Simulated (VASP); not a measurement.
A run of VASP 6.6.1 is set up as follows.

Contents of POSCAR:

```
SnO2
1.0
    3.1889330223      0.0000000000      0.0000000000
   -1.5944665111      2.8997818587      0.0000000000
    0.0000000000      0.0000000000     28.5336526072
Sn O
1 2
Direct
    0.0000000000      0.0000000000      0.3154170314
    0.3343173320      0.6686346640      0.3489473286
    0.6656826680      0.3313653360      0.2818867342
```

File INCAR.step1:

```
SYSTEM = SnO2
PREC     = Accurate       ! precision mode
ENCUT    = 520            ! plane-wave cutoff, eV
ISMEAR   = 0              ! smearing method
SIGMA    = 0.01           ! smearing width, eV
LREAL    = .FALSE.        ! projectors in reciprocal space
LASPH    = .TRUE.         ! aspherical terms in the spheres
NELM     = 60             ! most SCF steps
LDIPOL   = .TRUE.       
IDIPOL   = 3            
DIPOL    = 0.5 0.5 0.315
NBANDS   = 20             ! bands
GGA      = PE             ! functional
ALGO     = Normal         ! electronic algorithm
EDIFF    = 1E-4           ! SCF threshold, eV
LWAVE    = .TRUE.         ! write WAVECAR
LCHARG   = .FALSE.        ! write CHGCAR
```

Contents of INCAR.step2:

```
SYSTEM = SnO2
PREC     = Accurate       ! precision mode
ENCUT    = 520            ! plane-wave cutoff, eV
EDIFF    = 1E-6           ! SCF threshold, eV
ISMEAR   = 0              ! smearing method
SIGMA    = 0.01           ! smearing width, eV
LREAL    = .FALSE.        ! projectors in reciprocal space
LASPH    = .TRUE.         ! aspherical terms in the spheres
NELM     = 60             ! most SCF steps
ALGO     = Normal         ! electronic algorithm
ISIF     = 2              ! what is computed and relaxed
LWAVE    = .FALSE.        ! write WAVECAR
LCHARG   = .TRUE.         ! write CHGCAR
LDIPOL   = .TRUE.       
IDIPOL   = 3            
DIPOL    = 0.5 0.5 0.315
METAGGA  = R2SCAN         ! meta-GGA
LMIXTAU  = .TRUE.       
LELF     = .TRUE.         ! ELF
LVHAR    = .TRUE.       
LVACPOTAV= .TRUE.       
NBANDS   = 20             ! bands
ISTART   = 1
```

The input KPOINTS:

```
Automatic mesh
0
G
  12 12 1
  0 0 0
```

Potentials or basis: VASP PAW PBE potentials, release 64 (Sn_d, O).

The run is started by

```sh
$ cat potpaw_PBE.64/Sn_d/POTCAR potpaw_PBE.64/O/POTCAR > POTCAR
$ cp INCAR.step1 INCAR
$ mpirun -np 1 vasp_std > vasp.out
$ cp INCAR.step2 INCAR
$ mpirun -np 1 vasp_std > vasp.out
```

Q: Estimate the largest force.

A: 0.081 eV/Å.

Q: Estimate the ionisation potential of the upper face.

A: 8.46 eV.

Forces on the atoms (eV/Å):
```
Sn   0.000  0.000  0.000
O    0.000 -0.020  0.078
O    0.000  0.020 -0.078
```

Caveat: the cell differs from its parent crystal (uniaxial y strain +5.0%); the PAW data sets were made with another functional, which shifts forces and pressure a little.

The r2SCAN single point behind this (3 atoms in its input) took 16 min on one MPI rank of Intel Xeon Platinum 8259CL (Skylake/Cascade Lake). The host was shared with other jobs.
